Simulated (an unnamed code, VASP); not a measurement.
**Two plane-wave programs on La5N**

```
La N
1.0
     0.00000    4.58528    4.58528
     4.58528    0.00000    4.58528
     4.58528    4.58528    0.00000
La N
5 1
Cartesian
  6.8779 6.8779 6.8779
  3.4494 1.1358 3.4494
  1.1358 1.1358 1.1358
  1.1358 3.4494 3.4494
  3.4494 3.4494 1.1358
  4.5853 4.5853 4.5853
```

Alike in both runs: functional PBE; k mesh 8 × 8 × 8; occupations gaussian, width 0.1 eV; no spin polarisation.

The unnamed code relaxed the structure, and its values are those at the end. VASP's run is a single point on that final structure, the one shown.

```csv
,VASP,unnamed code
version,VASP 6.6.1,unnamed code
potentials or method,"VASP PAW PBE potentials, release 64 (La, N)","scalar-relativistic, plane waves, PAW"
plane-wave cutoff (eV),520,420
valence electrons in the cell,60,60
```

The unnamed code gave:

```
gap on the k mesh at the Fermi level (eV) : none
pressure (GPa)                            : 0.0
rms of the force components (eV/Å)        : 0.001
```

**Question.** Which values does VASP return?

**Answer.** gap on the k mesh at the Fermi level (eV): none; pressure (GPa): 0.0; rms of the force components (eV/Å): 0.005.

A gap of «none» marks a metal or a gap that the smearing closes. With one functional, cell and mesh, what is left measures potentials, basis and numerics.

Neither program's run includes spin-orbit coupling.

Cost of the runs:

|  | unnamed code | VASP |
| --- | --- | --- |
| wall time | 97 s | not given |
| run on | 1 thread | 1 core |
| processor | Arm Neoverse V1 | Intel Xeon 6975P-C (Granite Rapids) |
| launch command | `dft run input.yaml --threads 1 --pin off --max-ram 2560MiB --backend cpu --events-out ev --progress --plain --runs-dir out` | `mpirun -np 1 vasp_std > vasp.out` |

Each time is that of a single run on a shared host, so it is rough. The unnamed code's time covers its whole relaxation, of 4 steps. The unnamed code was a development build. These times show the scale of the cost.
